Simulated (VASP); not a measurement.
Set up this calculation in VASP 6.6.1, as the native input.

```yaml
Task: single point
Functional: r2SCAN
Potentials_or_basis: VASP PAW PBE potentials, release 64 (Ca_sv, O_h)
Cutoff: 1480 eV
k_mesh: 8 × 8 × 8
Occupations: gaussian, width 0.01 eV
Spin: no spin polarisation
Dipole_correction: no
Further_INCAR_settings: ALGO = Normal; EDIFF = 1e-06; NBANDS = 15
```

CaO:

```
CELL_PARAMETERS angstrom
2.92410 0.07054 0.07054
0.07054 2.92410 0.07054
0.07054 0.07054 2.92410
ATOMIC_POSITIONS crystal
Ca 0.00000 0.00000 0.00000
O 0.50000 0.50000 0.50000
```

This cell differs from its parent crystal: epitaxial 111 strain -1.7%.

These files were run (other wordings do the same):

POSCAR

```
CaO
1.0
    2.9240994032      0.0705353117      0.0705353117
    0.0705353117      2.9240994032      0.0705353117
    0.0705353117      0.0705353117      2.9240994032
Ca O
1 1
Direct
    0.0000000000      0.0000000000      0.0000000000
    0.5000000000      0.5000000000      0.5000000000
```

INCAR.step1

```
SYSTEM = CaO
PREC = Accurate
ENCUT = 1480
ISMEAR = 0
SIGMA = 0.01
LREAL = .FALSE.
LASPH = .TRUE.
NELM = 120
NBANDS = 15
GGA = PE
ALGO = Normal
EDIFF = 1E-5
LWAVE = .TRUE.
LCHARG = .FALSE.
GGA_COMPAT = .FALSE.
```

INCAR.step2

```
SYSTEM = CaO
PREC = Accurate
ENCUT = 1480
EDIFF = 1E-6
ISMEAR = 0
SIGMA = 0.01
LREAL = .FALSE.
LASPH = .TRUE.
NELM = 120
ALGO = Normal
ISIF = 2
LWAVE = .FALSE.
LCHARG = .FALSE.
METAGGA = R2SCAN
LMIXTAU = .TRUE.
NBANDS = 15
ISTART = 1
GGA_COMPAT = .FALSE.
```

KPOINTS

```
Automatic mesh
0
G
  8 8 8
  0 0 0
```

Potentials or basis: VASP PAW PBE potentials, release 64 (Ca_sv, O_h).

Run with:

```bash
$ cat potpaw_PBE.64/Ca_sv/POTCAR potpaw_PBE.64/O_h/POTCAR > POTCAR
$ cp INCAR.step1 INCAR
$ mpirun -np 1 vasp_std > vasp.out
$ cp INCAR.step2 INCAR
$ mpirun -np 1 vasp_std > vasp.out
```

It gave:

| Property | Result |
| --- | --- |
| Pressure | -0.7 GPa |
| Band gap on the k mesh | 3.35 eV (least direct gap 3.59 eV) |

Caveat: the cell differs from its parent crystal (epitaxial 111 strain -1.7%); the structure was generated, so it needn't be the stable form of CaO; the PAW data sets were made with another functional, which shifts forces and pressure a little.

Wall time 5.9 min on 1 thread of AMD EPYC 7R13 Processor (Zen 3), on a shared host, peak memory 0.31 GiB.
